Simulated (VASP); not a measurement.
Input of a VASP 6.6.1 run:

Contents of POSCAR:

```
Tc
1.0
    2.7577164466      0.0000000000      0.0000000000
    1.3788582233      2.3882524992      0.0000000000
    0.0000000000      0.0000000000     20.5033320997
Tc
3
Direct
    0.0000000000      0.0000000000      0.3901804819
    0.3333333333      0.3333333333      0.5000000000
    0.6666666667      0.6666666667      0.6098195181
```

File INCAR.step1:

```
SYSTEM = Tc
PREC = Accurate
ENCUT = 440
ISMEAR = 0
SIGMA = 0.05
LREAL = .FALSE.
LASPH = .TRUE.
NELM = 120
LDIPOL = .TRUE.
IDIPOL = 3
DIPOL = 0.5 0.5 0.500
NBANDS = 26
GGA = PE
ALGO = Normal
EDIFF = 1E-5
LWAVE = .TRUE.
LCHARG = .FALSE.
GGA_COMPAT = .FALSE.
NELMDL = -8
```

INCAR.step2

```
SYSTEM = Tc
PREC = Accurate
ENCUT = 440
EDIFF = 1E-6
ISMEAR = 0
SIGMA = 0.05
LREAL = .FALSE.
LASPH = .TRUE.
NELM = 120
ALGO = Normal
ISIF = 2
LWAVE = .FALSE.
LCHARG = .FALSE.
LDIPOL = .TRUE.
IDIPOL = 3
DIPOL = 0.5 0.5 0.500
METAGGA = R2SCAN
LMIXTAU = .TRUE.
NBANDS = 26
ISTART = 1
GGA_COMPAT = .FALSE.
```

Contents of KPOINTS:

```
regular mesh
0
G
  7 7 1
  0 0 0
```

Potentials or basis: VASP PAW PBE potentials, release 64 (Tc_pv).

Run with:

```bash
$ cat potpaw_PBE.64/Tc_pv/POTCAR > POTCAR
$ cp INCAR.step1 INCAR
$ mpirun -np 1 vasp_std > vasp.out
$ cp INCAR.step2 INCAR
$ mpirun -np 1 vasp_std > vasp.out
```

Question: Estimate the band gap on the k mesh.

Answer: Zero (an odd number of electrons rules out a gap without spin polarisation).

Question: Predict the largest force.

Answer: 1.090 eV/Å.

Forces on the atoms (eV/Å):
```
Tc   0.000  0.000  1.090
Tc   0.000  0.000  0.000
Tc   0.000  0.000 -1.090
```

Caveat: the k points lie up to 0.38 Å⁻¹ apart, too coarse for converged energies and pressures of a metal; the PAW data sets were made with another functional, which shifts forces and pressure a little.

Cost: the r2SCAN single point behind this (3 atoms in its input) needed 3.2 min (wall time) on one MPI rank of Intel Xeon 8481C. The host was shared with other jobs, which can slow a run.
